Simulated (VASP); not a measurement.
# Dy: single point with PBEsol+D3(BJ)

Crystal: Dy.

```
Dy
1.0
    -2.00038    2.00038    2.00038
     2.00038   -2.00038    2.00038
     2.00038    2.00038   -2.00038
Dy
1
Cartesian
  0.0000 0.0000 0.0000
```

This isn't the form of Dy at room conditions, which is hcp.

```
Program                : VASP 6.6.1
Task                   : single point
Functional             : PBEsol
Dispersion             : D3(BJ)
Potentials or basis    : VASP PAW PBE potentials, release 64 (Dy)
Cutoff                 : 600 eV
k mesh                 : 8 × 8 × 8
Occupations            : fermi-dirac, width 0.1 eV
Spin                   : collinear spin, ferromagnetic start
Starting moments       : [5.0] μB
Dipole correction      : no
Further INCAR settings : ALGO = Normal; EDIFF = 1e-06; NBANDS = 20
```

```yaml
Pressure: -3.3 GPa
Net_moment: 4.66 μB per cell
Site_moments: Dy +4.55 μB
Valence_electrons_inside_the_program's_atomic_spheres: Dy 17.75
Dispersion_energy_per_atom: -0.451 eV
```

Levels at points of the mesh, in eV from the Fermi level:
Spin up:
| k point | band 9 | band 10 | band 11 | band 12 | band 13 | band 14 | band 15 | band 16 |
| --- | --- | --- | --- | --- | --- | --- | --- | --- |
| (0.00, 0.00, 0.00) | -3.38 | -2.95 | -2.95 | -2.95 | 1.97 | 1.97 | 1.97 | 4.10 |
| (0.50, 0.00, 0.00) | -2.89 | -2.82 | -2.82 | -2.18 | 0.27 | 1.17 | 4.01 | 4.86 |
| (0.50, 0.50, 0.50) | -2.78 | -2.78 | -2.78 | -1.57 | -1.57 | 6.12 | 6.12 | 6.12 |
Spin down:
```tsv
k point	band 6	band 7	band 8	band 9	band 10	band 11
(0.00, 0.00, 0.00)	-0.31	-0.31	-0.31	0.58	0.58	0.58
(0.50, 0.00, 0.00)	-0.24	-0.17	-0.11	0.43	0.49	0.52
(0.50, 0.50, 0.50)	-1.28	-0.04	-0.04	-0.04	0.40	0.40
```

It took 74 s on 1 thread of Intel Xeon 8481C, with other jobs on the host, peak memory 0.21 GiB.

Caveat: the magnetic or orbital state may not be the lowest; three body term missing; the cell stands under tension; the PAW data sets were made with another functional, which shifts forces and pressure a little; spin-orbit coupling is left out, which moves the levels of the heavy elements; semilocal functionals describe open f shells poorly, which spoils levels, moments and volumes. The state reached can hang on the start; a lower one may exist.
